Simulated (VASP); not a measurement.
# PtSe2 in VASP: further runs

PtSe2 is run at these levels: PBE, r2SCAN; tasks: single point.

Everything below comes from runs of VASP 6.6.1. Logs are shortened: lines on timing, memory, paths and dates and some standing lists are left out, and cuts for length are marked.

## Step 1: The cell of the first run

The cell holds a slab with vacuum, 3 atoms: a = 3.703 Å, b = 3.703 Å, c = 30.062 Å, α = 90.00°, β = 90.00°, γ = 120.00°.

## Step 2: Single point, PBE

File INCAR:

```
SYSTEM = PtSe2
PREC = Accurate
ENCUT = 400
EDIFF = 1E-6
ISMEAR = 0
SIGMA = 0.01
LREAL = .FALSE.
LASPH = .TRUE.
NELM = 120
ALGO = Normal
ISIF = 2
LWAVE = .FALSE.
LCHARG = .TRUE.
LDIPOL = .TRUE.
IDIPOL = 3
DIPOL = 0.5 0.5 0.299
GGA = PE
LELF = .TRUE.
LVHAR = .TRUE.
LVACPOTAV = .TRUE.
NBANDS = 18
GGA_COMPAT = .FALSE.
NELMDL = -8
```

File KPOINTS:

```
regular mesh
0
G
  6 6 1
  0 0 0
```

File POSCAR:

```
PtSe2
1.0
    3.7027862523      0.0000000000      0.0000000000
   -1.8513931261      3.2067069593      0.0000000000
    0.0000000000      0.0000000000     30.0620632936
Pt Se
1 2
Direct
    0.0000000000      0.0000000000      0.2993806484
    0.3333333333      0.6666666667      0.3432360092
    0.6666666667      0.3333333333      0.2555252876
```

Potentials or basis: VASP PAW PBE potentials, release 64 (Pt, Se).

Command:

```sh
cat potpaw_PBE.64/Pt/POTCAR potpaw_PBE.64/Se/POTCAR > POTCAR
mpirun -np 1 vasp_std > vasp.out
```

OUTCAR:

```text
SYSTEM = PtSe2
   PREC = Accurate
   ENCUT = 400
   EDIFF = 1E-6
   ISMEAR = 0
   LREAL = .FALSE.
   LASPH = .TRUE.
   NELM = 120
   ISIF = 2
   GGA = PE
   NELMDL = -8

 ion  position               nearest neighbor table
   1  0.000  0.000  0.299-   2 2.51   3 2.51   2 2.51   3 2.51   2 2.51   3 2.51
   2  0.333  0.667  0.343-   1 2.51   1 2.51   1 2.51
   3  0.667  0.333  0.256-   1 2.51   1 2.51   1 2.51

  LATTYP: Found a hexagonal cell.
 ALAT       =     3.7027862523
 C/A-ratio  =     8.1187682046

  Lattice vectors:

 A1 = (   3.7027862523,   0.0000000000,   0.0000000000)
 A2 = (  -1.8513931261,   3.2067069593,   0.0000000000)
 A3 = (   0.0000000000,   0.0000000000,  30.0620632936)

Analysis of symmetry for initial positions (statically):
=====================================================================
 Subroutine PRICEL returns:
 Original cell was already a primitive cell.

 Routine SETGRP: Setting up the symmetry group for a
 hexagonal supercell.

 Subroutine GETGRP returns: Found 12 space group operations
 (whereof  6 operations were pure point group operations)
 out of a pool of 24 trial point group operations.

The static configuration has the point symmetry C_3v.
 The point group associated with its full space group is D_3d.

Analysis of symmetry for dynamics (positions and initial velocities):
=====================================================================
 Subroutine PRICEL returns:
 Original cell was already a primitive cell.

 Routine SETGRP: Setting up the symmetry group for a
 hexagonal supercell.

 Subroutine GETGRP returns: Found 12 space group operations
 (whereof  6 operations were pure point group operations)
 out of a pool of 24 trial point group operations.

The dynamic configuration has the point symmetry C_3v.
 The point group associated with its full space group is D_3d.

 Subroutine INISYM returns: Found 12 space group operations
 (whereof  6 operations are pure point group operations),
 and found     1 'primitive' translations

----------------------------------------------------------------------------------------

                                     Primitive cell

  volume of cell :     356.9494

  direct lattice vectors                    reciprocal lattice vectors
     3.702786252  0.000000000  0.000000000     0.270066899  0.155923197  0.000000000
    -1.851393126  3.206706959  0.000000000     0.000000000  0.311846393  0.000000000
     0.000000000  0.000000000 30.062063294     0.000000000  0.000000000  0.033264516

  length of vectors
     3.702786252  3.702786252 30.062063294     0.311846393  0.311846393  0.033264516

  position of ions in fractional coordinates (direct lattice)
     0.000000000  0.000000000  0.299380648
     0.333333333  0.666666667  0.343236009
     0.666666667  0.333333333  0.255525288

  ion indices of the primitive-cell ions
   primitive index   ion index
                 1           1
                 2           2
                 3           3

----------------------------------------------------------------------------------------

 KPOINTS: regular mesh

Automatic generation of k-mesh.
 Grid dimensions read from file:
 generate k-points for:    6    6    1

 Generating k-lattice:

  Cartesian coordinates                     Fractional coordinates (reciprocal lattice)
     0.045011150  0.025987199  0.000000000     0.166666667  0.000000000  0.000000000
     0.000000000  0.051974399  0.000000000     0.000000000  0.166666667  0.000000000
     0.000000000  0.000000000  0.033264516     0.000000000  0.000000000  1.000000000

  Length of vectors
     0.051974399  0.051974399  0.033264516

  Shift w.r.t. Gamma in fractional coordinates (k-lattice)
     0.000000000  0.000000000  0.000000000

 Subroutine IBZKPT returns following result:
 ===========================================

 Found      7 irreducible k-points:

 Following reciprocal coordinates:
            Coordinates               Weight
  0.000000  0.000000  0.000000      1.000000
  0.166667  0.000000  0.000000      6.000000
  0.333333 -0.000000  0.000000      6.000000
  0.500000 -0.000000  0.000000      3.000000
  0.166667  0.166667  0.000000      6.000000
  0.333333  0.166667  0.000000     12.000000
  0.333333  0.333333  0.000000      2.000000
   k-points           NKPTS =      7   k-points in BZ     NKDIM =      7   number of bands    NBANDS=     18
   number of dos      NEDOS =    301   number of ions     NIONS =      3
   total plane-waves  NPLWV = 112896
   dimension x,y,z NGX =    24 NGY =   24 NGZ =  196
   dimension x,y,z NGXF=    48 NGYF=   48 NGZF=  392
   ions per type =               1   2
   NGX,Y,Z   is equivalent  to a cutoff of  10.78, 10.78, 10.84 a.u.
   NGXF,Y,Z  is equivalent  to a cutoff of  21.55, 21.55, 21.68 a.u.
 SYSTEM =  PtSe2
   PREC   = accura    normal or accurate (medium, high low for compatibility)
   ISTART =      0    job   : 0-new  1-cont  2-samecut
   ICHARG =      2    charge: 1-file 2-atom 10-const
   ISPIN  =      1    spin polarized calculation?
   LNONCOLLINEAR =      F non collinear calculations
   LSORBIT =      F    spin-orbit coupling
   LASPH  =      T    aspherical Exc in radial PAW
   ENCUT  =  400.0 eV  29.40 Ry    5.42 a.u.   6.04  6.04 49.02*2*pi/ulx,y,z
   NELM   =    120;   NELMIN=  2; NELMDL= -8     # of ELM steps
   EDIFF  = 0.1E-05   stopping-criterion for ELM
   LREAL  =      F    real-space projection
   EDIFFG = 0.1E-04   stopping-criterion for IOM
   NSW    =      0    number of steps for IOM
   IBRION =     -1    ionic relax: 0-MD 1-quasi-New 2-CG
   NFREE  =      0    steps in history (QN), initial steepest desc. (CG)
   ISIF   =      2    stress and relaxation
   ISYM   =      2    0-nonsym 1-usesym 2-fastsym
   POTIM  = 0.5000    time-step for ionic-motion
   TEBEG  =    0.0;   TEEND  =   0.0 temperature during run
   PSTRESS=    0.0 pullay stress
   NELECT =      22.0000    total number of electrons
   NUPDOWN=      -1.0000    fix difference up-down
   EMIN   =  10.00;   EMAX   =-10.00  energy-range for DOS
   EFERMI =   0.00;   METHOD = LEGACY
   ISMEAR =     0;   SIGMA  =   0.01  broadening in eV -4-tet -1-fermi 0-gaus
   EFERMI_NEDOS =   21; number of points for ismear=-14 and -15
   IALGO  =     38    algorithm
   IMIX   =      4    mixing-type and parameters
     AMIX     =   0.40;   BMIX     =  1.00
     AMIX_MAG =   1.60;   BMIX_MAG =  1.00
  volume/ion in A,a.u.               =     118.98       802.94
  Fermi-wavevector in a.u.,A,eV,Ry     =   0.646666  1.222022  5.689646  0.418177
  Thomas-Fermi vector in A             =   1.714723
   LORBIT       =      0    0 simple, 1 ext, 2 COOP (PROOUT), +10 PAW based schemes
   GGA     = PE    functional components
   LHFCALC =     F    Hartree Fock is set to
   AEXX    =    0.0000 exact exchange contribution
   IVDW    =     0    specifies the selected vdW correction
   LEPSILON=     F    determine dielectric tensor
   LRPA    =     F    only Hartree local field effects (RPA)
 non-spin polarized calculation
 Gauss-broadening in eV      SIGMA  =   0.01
  energy-cutoff  :      400.00
  volume of cell :      356.95
 maximum number of plane-waves:      6528
   NGX = 13   NGY = 13   NGZ = 99

 dipolmoment           0.000000      0.000000     -0.000001 electrons x Angstroem

 number of electron      22.0000001 magnetization

 dipolmoment           0.000000      0.000000      0.000002 electrons x Angstroem

 Free energy of the ion-electron system (eV)
  ---------------------------------------------------
  ext. energy  EPLUGINS =         0.00000000
  ---------------------------------------------------
  free energy    TOTEN  =       -14.28188609 eV

  energy without entropy =      -14.28188609  energy(sigma->0) =      -14.28188609

 E-fermi :  -3.6675     XC(G=0):  -2.2739

 val. band max:       -3.7732859668   @ k =   0.0000   0.0000   0.0000
 cond. band min:      -2.1279106700   @ k =   0.1667   0.0000   0.0000
 fundamental gap:      1.6453752968
 Fermi energy:        -3.6675361263

 k-point     1 :       0.0000    0.0000    0.0000
  band No.  band energies     occupation
      1     -17.8559      2.00000
      2     -16.0563      2.00000
      3      -8.9463      2.00000
      4      -8.9115      2.00000
      5      -8.9115      2.00000
      6      -6.6769      2.00000
[... 10 lines left out ...]
     17       1.8863      0.00000
     18       2.3141      0.00000

 k-point     2 :       0.1667    0.0000    0.0000
  band No.  band energies     occupation
      1     -17.5620      2.00000
      2     -16.0729      2.00000
      3      -8.9496      2.00000
      4      -8.7457      2.00000
      5      -8.6534      2.00000
      6      -7.1656      2.00000
[... 10 lines left out ...]
     17       2.5569      0.00000
     18       2.6294      0.00000

 k-point     3 :       0.3333   -0.0000    0.0000
  band No.  band energies     occupation
      1     -16.8547      2.00000
      2     -16.1203      2.00000
      3      -9.2101      2.00000
      4      -8.5069      2.00000
      5      -8.4039      2.00000
      6      -7.6927      2.00000
[... 10 lines left out ...]
     17       3.3949      0.00000
     18       3.6098      0.00000

 k-point     4 :       0.5000   -0.0000    0.0000
  band No.  band energies     occupation
      1     -16.3825      2.00000
      2     -16.1746      2.00000
      3      -9.9439      2.00000
      4      -8.4776      2.00000
      5      -7.7865      2.00000
      6      -7.6062      2.00000
[... 10 lines left out ...]
     17       4.4229      0.00000
     18       4.9383      0.00000

 k-point     5 :       0.1667    0.1667    0.0000
  band No.  band energies     occupation
      1     -17.0543      2.00000
      2     -16.1046      2.00000
      3      -8.8371      2.00000
      4      -8.7008      2.00000
      5      -8.3192      2.00000
      6      -7.5457      2.00000
[... 10 lines left out ...]
     17       3.1646      0.00000
     18       3.3699      0.00000

 k-point     6 :       0.3333    0.1667    0.0000
  band No.  band energies     occupation
      1     -16.4152      2.00000
      2     -16.1528      2.00000
      3      -9.4839      2.00000
      4      -8.6426      2.00000
      5      -8.0131      2.00000
      6      -7.4063      2.00000
[... 10 lines left out ...]
     17       4.4256      0.00000
     18       4.7658      0.00000

 k-point     7 :       0.3333    0.3333    0.0000
  band No.  band energies     occupation
      1     -16.1704      2.00000
      2     -16.1704      2.00000
      3      -9.0902      2.00000
      4      -8.7173      2.00000
      5      -8.7173      2.00000
      6      -7.2643      2.00000
[... 10 lines left out ...]
     17       5.0161      0.00000
     18       5.2475      0.00000

------------------------ aborting loop because EDIFF is reached ----------------------------------------

  FORCE on cell =-STRESS in cart. coord.  units (eV):
  Direction    XX          YY          ZZ          XY          YZ          ZX
  --------------------------------------------------------------------------------------
  -------------------------------------------------------------------------------------
  Total        1.2053012      1.2053012      0.4070237      0.0000000      0.0000000      0.0000000
  in kB        5.4100273      5.4100273      1.8269372      0.0000000      0.0000000      0.0000000
  external PRESSURE =       4.2156639 kB  Pullay stress =       0.0000000 kB

 VOLUME and BASIS-vectors are now :
 -----------------------------------------------------------------------------
  energy-cutoff  :      400.00
  volume of cell :      356.95
      direct lattice vectors                 reciprocal lattice vectors
     3.702786252  0.000000000  0.000000000     0.270066899  0.155923197  0.000000000
    -1.851393126  3.206706959  0.000000000     0.000000000  0.311846393  0.000000000
     0.000000000  0.000000000 30.062063294     0.000000000  0.000000000  0.033264516

 POSITION                                       TOTAL-FORCE (eV/Angst)
 -----------------------------------------------------------------------------------
      0.00000      0.00000      9.00000        -0.000000      0.000000      0.000000
     -0.00000      2.13780     10.31838         0.000000     -0.000000      0.164188
      1.85139      1.06890      7.68162        -0.000000      0.000000     -0.164188
 -----------------------------------------------------------------------------------
    total drift:                                0.000000     -0.000000      0.000041

  FREE ENERGIE OF THE ION-ELECTRON SYSTEM (eV)
  ---------------------------------------------------
  free  energy   TOTEN  =       -14.2818860942 eV

  energy  without entropy=      -14.2818860942  energy(sigma->0) =      -14.28188609

 vacuum level on the upper side and lower side of the slab         1.894         1.894
```

It used 90 s of CPU time on 1 thread of Intel Xeon 8481C, on a shared host.

What came out:

```
Free energy            : -14.2819 eV
Largest force          : 0.164 eV/Å
Band gap on the k mesh : 1.65 eV (least direct gap 1.71 eV)
```

Forces in eV/Å, atoms in the order of the input:
```
Pt   0.000  0.000  0.000
Se   0.000  0.000  0.164
Se   0.000  0.000 -0.164
```

Levels at points of the mesh, in eV from the valence-band top:
```tsv
k point	band 9	band 10	band 11	band 12	band 13	band 14
(0.00, 0.00, 0.00)	-0.67	0.00	0.00	2.99	2.99	4.53
(0.50, 0.00, 0.00)	-1.98	-1.82	-1.47	2.43	2.73	4.69
```

Caveat: spin-orbit coupling is left out, which moves the levels of the heavy elements.

## Step 3: Single point, r2SCAN

POSCAR is that of step 2.

File INCAR.step1:

```
PREC = Accurate
ENCUT = 440
ISMEAR = 0
SIGMA = 0.01
LREAL = False
LASPH = True
NELM = 120
LDIPOL = True
IDIPOL = 3
DIPOL = 0.5 0.5 0.299
NBANDS = 18
GGA = PE
ALGO = Normal
EDIFF = 1E-5
LWAVE = True
LCHARG = False
GGA_COMPAT = False
NELMDL = -8
```

File INCAR.step2:

```
PREC = Accurate
ENCUT = 440
EDIFF = 1E-6
ISMEAR = 0
SIGMA = 0.01
LREAL = False
LASPH = True
NELM = 120
ALGO = Normal
ISIF = 2
LWAVE = False
LCHARG = True
LDIPOL = True
IDIPOL = 3
DIPOL = 0.5 0.5 0.299
METAGGA = R2SCAN
LMIXTAU = True
LELF = True
LVHAR = True
LVACPOTAV = True
NBANDS = 18
ISTART = 1
GGA_COMPAT = False
```

File KPOINTS:

```
Automatic mesh
0
Gamma
  6 6 1
```

Potentials or basis: VASP PAW PBE potentials, release 64 (Pt, Se).

Command:

```sh
cat potpaw_PBE.64/Pt/POTCAR potpaw_PBE.64/Se/POTCAR > POTCAR
cp INCAR.step1 INCAR
mpirun -np 1 vasp_std > vasp.out
cp INCAR.step2 INCAR
mpirun -np 1 vasp_std > vasp.out
```

Wall time 6 min (1 thread of Intel Xeon 8481C, shared host); peak memory 0.45 GiB.

Results (log left out):

```
Free energy                            : -81.4413 eV
Band gap on the k mesh                 : 1.87 eV (least direct gap 1.94 eV)
Ionisation potential of the upper face : 5.97 eV
```

Levels at points of the mesh, in eV from the valence-band top:
```csv
k point,band 9,band 10,band 11,band 12,band 13,band 14
"(0.00, 0.00, 0.00)",-0.63,0.00,0.00,3.18,3.18,5.29
"(0.50, 0.00, 0.00)",-2.05,-1.86,-1.49,2.64,2.92,5.12
```

Caveat: the PAW data sets were made with another functional, which shifts forces and pressure a little; spin-orbit coupling is left out, which moves the levels of the heavy elements.
